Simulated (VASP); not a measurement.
# V (P-1) in VASP: further runs, part 2 of 2

VASP 6.6.1.

**3. Single point, PBE, collinear spin, ferromagnetic start**

Input file INCAR:

```
PREC     = Accurate       # precision mode
ENCUT    = 520            # plane-wave cutoff, eV
EDIFF    = 1E-6           # SCF threshold, eV
ISMEAR   = -1             # smearing method
SIGMA    = 0.05           # smearing width, eV
LREAL    = False          # projectors in reciprocal space
LASPH    = True           # aspherical terms in the spheres
NELM     = 150            # most SCF steps
ALGO     = Normal         # electronic algorithm
ISIF     = 2              # what is computed and relaxed
LWAVE    = False          # write WAVECAR
LCHARG   = False          # write CHGCAR
ISPIN    = 2              # spin polarisation
MAGMOM   = 4              # initial moments
LORBIT   = 11             # projections on sites
NUPDOWN  = 4.0            # fixed moment
LMAXMIX  = 4              # l up to which the mixer works
GGA      = PE             # functional
NBANDS   = 16             # bands
```

Input file KPOINTS:

```
regular mesh
0
Gamma
  9 10 11
```

Input file POSCAR:

```
V
1.0
   -1.3777151500      1.6411906100      1.6479345300
    1.5049757200     -1.4912590400      1.6252635300
    1.2725458600      1.3860897500     -1.4980029600
V
1
Direct
    0.0000000000      0.0000000000      0.0000000000
```

Potentials or basis: VASP PAW PBE potentials, release 64 (V_sv).

The run is started by

```sh
> cat potpaw_PBE.64/V_sv/POTCAR > POTCAR
> mpirun -np 1 vasp_std > vasp.out
```

OUTCAR:

```text
PREC = Accurate
   ENCUT = 520
   EDIFF = 1E-6
   ISMEAR = -1
   LREAL = False
   LASPH = True
   NELM = 150
   ISIF = 2
   ISPIN = 2
   LORBIT = 11
   NUPDOWN = 4.0
   GGA = PE

 ion  position               nearest neighbor table
   1  0.000  0.000  0.000-

  LATTYP: Found a triclinic cell.
 ALAT       =     3.2791005273
 B/A-ratio  =     1.2970000195
 C/A-ratio  =     0.8243726133
 COS(alpha) =     0.0090842405
 COS(beta)  =     0.6165063658
 COS(gamma) =     0.7042340772

  Lattice vectors:

 A1 = (  -0.1272605700,  -0.1499315700,  -3.2731980600)
 A2 = (  -0.2324298600,   2.8773487900,  -3.1232664900)
 A3 = (   1.3777151500,  -1.6411906100,  -1.6479345300)

Analysis of symmetry for initial positions (statically):
=====================================================================
 Subroutine PRICEL returns:
 Original cell was already a primitive cell.

 Routine SETGRP: Setting up the symmetry group for a
 triclinic supercell.

 Subroutine GETGRP returns: Found  2 space group operations
 (whereof  2 operations were pure point group operations)
 out of a pool of  2 trial point group operations.

The static configuration has the point symmetry S_2 .

Analysis of symmetry for dynamics (positions and initial velocities):
=====================================================================
 Subroutine PRICEL returns:
 Original cell was already a primitive cell.

 Routine SETGRP: Setting up the symmetry group for a
 triclinic supercell.

 Subroutine GETGRP returns: Found  2 space group operations
 (whereof  2 operations were pure point group operations)
 out of a pool of  2 trial point group operations.

The dynamic configuration has the point symmetry S_2 .

Analysis of structural, dynamic, and magnetic symmetry:
=====================================================================
 Subroutine PRICEL returns:
 Original cell was already a primitive cell.

 Routine SETGRP: Setting up the symmetry group for a
 triclinic supercell.

[... 133 lines left out ...]
 spin polarized calculation
  energy-cutoff  :      520.00
  volume of cell :       13.69
 maximum number of plane-waves:       378
   NGX =  9   NGY =  9   NGZ =  9

 number of electron      13.0000001 magnetization       4.0000000

 Free energy of the ion-electron system (eV)
  ---------------------------------------------------
  ext. energy  EPLUGINS =         0.00000000
  ---------------------------------------------------
  free energy    TOTEN  =        -5.67804473 eV

  energy without entropy =       -5.66664499  energy(sigma->0) =       -5.67234486

 E-fermi :   9.0205     XC(G=0): -12.4151

 val. band max:       12.4122870073   @ k =   0.3333   0.3000   0.0000
 cond. band min:       9.0227772996   @ k =   0.4444  -0.4000   0.3636
 fundamental gap:     -3.3895097077
 Fermi energy:        12.4140272000

 spin component 1

 k-point     1 :       0.0000    0.0000    0.0000
  band No.  band energies     occupation
      1     -53.7786      1.00000
      2     -27.2192      1.00000
      3     -27.2064      1.00000
      4     -26.9809      1.00000
      5       1.9254      1.00000
      6       8.6599      1.00000
[... 435 lines left out ...]
      5       4.6478      1.00000
      6       8.1651      1.00000
[... 8 lines left out ...]
     15      35.7349      0.00000
     16      37.2419      0.00000

 [... further k-points ...]

 spin component 2

 k-point     1 :       0.0000    0.0000    0.0000
  band No.  band energies     occupation
      1     -50.8348      1.00000
      2     -24.2985      1.00000
      3     -24.2577      1.00000
      4     -24.0752      1.00000
      5       4.7235      1.00000
      6      11.6898      0.00000
[... 435 lines left out ...]
      5       7.4818      1.00000
      6      11.1971      0.00000
[... 8 lines left out ...]
     15      38.4469      0.00000
     16      40.1354      0.00000

 [... further k-points ...]

------------------------ aborting loop because EDIFF is reached ----------------------------------------

  FORCE on cell =-STRESS in cart. coord.  units (eV):
  Direction    XX          YY          ZZ          XY          YZ          ZX
  --------------------------------------------------------------------------------------
  -------------------------------------------------------------------------------------
  Total        5.7066289      5.6334935      6.8104043      0.9386396     -1.7173622     -1.3609939
  in kB      668.0946132    659.5323918    797.3173738    109.8897516   -201.0574794   -159.3362162
  external PRESSURE =     708.3147929 kB  Pullay stress =       0.0000000 kB

 VOLUME and BASIS-vectors are now :
 -----------------------------------------------------------------------------
  energy-cutoff  :      520.00
  volume of cell :       13.69
      direct lattice vectors                 reciprocal lattice vectors
    -1.377715150  1.641190610  1.647934530    -0.001377445  0.315864549  0.291096722
     1.504975720 -1.491259040  1.625263530     0.346555517 -0.002429691  0.292148968
     1.272545860  1.386089750 -1.498002960     0.374481305  0.344842583 -0.030355479

 POSITION                                       TOTAL-FORCE (eV/Angst)
 -----------------------------------------------------------------------------------
      0.00000      0.00000      0.00000        -0.000000      0.000000     -0.000000
 -----------------------------------------------------------------------------------
    total drift:                                0.000000     -0.000000     -0.000000

  FREE ENERGIE OF THE ION-ELECTRON SYSTEM (eV)
  ---------------------------------------------------
  free  energy   TOTEN  =        -5.6780447303 eV

  energy  without entropy=       -5.6666449858  energy(sigma->0) =       -5.67234486

 total charge

# of ion       s       p       d       tot
------------------------------------------
    1        2.318   6.202   3.306  11.826

 magnetization (x)

# of ion       s       p       d       tot
------------------------------------------
    1        0.070   0.190   3.061   3.322
```

OSZICAR:

```text
N       E                     dE             d eps       ncg     rms          rms(c)
DAV:   1     0.101577228377E+03    0.10158E+03   -0.65806E+03 32192   0.900E+02
DAV:   2    -0.358993016415E+01   -0.10517E+03   -0.10119E+03 34800   0.274E+02
DAV:   3    -0.513568684694E+01   -0.15458E+01   -0.15437E+01 36448   0.366E+01
DAV:   4    -0.514178412971E+01   -0.60973E-02   -0.60972E-02 37592   0.239E+00
DAV:   5    -0.514183843863E+01   -0.54309E-04   -0.54308E-04 36944   0.209E-01    0.125E+01
DAV:   6    -0.559398882123E+01   -0.45215E+00   -0.62253E-01 33680   0.894E+00    0.660E+00
DAV:   7    -0.566168402567E+01   -0.67695E-01   -0.15691E-01 33912   0.548E+00    0.225E+00
DAV:   8    -0.566614128648E+01   -0.44573E-02   -0.22589E-02 34384   0.144E+00    0.132E+00
DAV:   9    -0.567494537744E+01   -0.88041E-02   -0.35319E-03 34928   0.729E-01    0.492E-01
DAV:  10    -0.567799521433E+01   -0.30498E-02   -0.68434E-04 35592   0.336E-01    0.344E-02
DAV:  11    -0.567804238680E+01   -0.47172E-04   -0.62411E-05 34184   0.647E-02    0.131E-02
DAV:  12    -0.567804446832E+01   -0.20815E-05   -0.27509E-06 37160   0.143E-02    0.565E-03
DAV:  13    -0.567804473026E+01   -0.26194E-06   -0.60310E-07 30176   0.689E-03
   1 F= -.56780447E+01 E0= -.56723449E+01  d E =-.113997E-01  mag=     4.0000
```

stdout:

```text
POSCAR found type information on POSCAR V
 POSCAR found :  1 types and       1 ions
 scaLAPACK will be used
 LDA part: xc-table for (Slater+PW92), standard interpolation
 POSCAR, INCAR and KPOINTS ok, starting setup
 FFT: planning ... GRIDC
 FFT: planning ... GRID_SOFT
 FFT: planning ... GRID
 WAVECAR not read
 entering main loop
```

Run time: 68 s. Hardware: 1 thread of AMD EPYC 9R45 (Zen 5), shared host; peak memory 0.22 GiB.

Results:

| Quantity | Value |
| --- | --- |
| Free energy | -5.6780 eV |
| Pressure | 70.8 GPa |
| Net moment | 4.00 μB per cell |
| Site moments | V +3.32 μB |
| Valence electrons inside the program's atomic spheres | V 11.83 |

Caveat: the stress differs along the axes, from 66 to 80 GPa; the total moment is fixed, so each spin has its own Fermi level and the state may be an excited one.
